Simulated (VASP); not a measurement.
Here is a VASP 6.6.1 calculation.

Contents of POSCAR:

```
InP
1.0
    0.0000000000      2.9535170636      2.9535170636
    2.9535170636      0.0000000000      2.9535170636
    2.9535170636      2.9535170636      0.0000000000
In P
1 1
Direct
    0.0000000000      0.0000000000      0.0000000000
    0.2500000000      0.2500000000      0.2500000000
```

Contents of INCAR.step1:

```
PREC = Accurate
ENCUT = 550
ISMEAR = 0
SIGMA = 0.01
LREAL = False
LASPH = True
NELM = 120
NBANDS = 16
GGA = PE
ALGO = Normal
EDIFF = 1E-5
LWAVE = True
LCHARG = False
GGA_COMPAT = False
```

INCAR.step2

```
PREC = Accurate
ENCUT = 550
EDIFF = 1E-6
ISMEAR = 0
SIGMA = 0.01
LREAL = False
LASPH = True
NELM = 120
ALGO = Normal
ISIF = 2
LWAVE = False
LCHARG = False
METAGGA = R2SCAN
LMIXTAU = True
NBANDS = 16
ISTART = 1
GGA_COMPAT = False
```

KPOINTS

```
regular mesh
0
Gamma
  8 8 8
```

Potentials or basis: VASP PAW PBE potentials, release 64 (In_d, P).

The run is started by

```console
$ cat potpaw_PBE.64/In_d/POTCAR potpaw_PBE.64/P/POTCAR > POTCAR
$ cp INCAR.step1 INCAR
$ mpirun -np 1 vasp_std > vasp.out
$ cp INCAR.step2 INCAR
$ mpirun -np 1 vasp_std > vasp.out
```

Question: Estimate the band gap on the k mesh.

Answer: 1.03 eV.

Question: Predict the pressure.

Answer: -0.1 GPa.

Caveat: the PAW data sets were made with another functional, which shifts forces and pressure a little; spin-orbit coupling is left out, which moves the levels of the heavy elements.

The r2SCAN single point behind this (2 atoms in its input) needed 83 s of wall time on one MPI rank of Intel Xeon 8481C. The host was shared, so the time is rough.
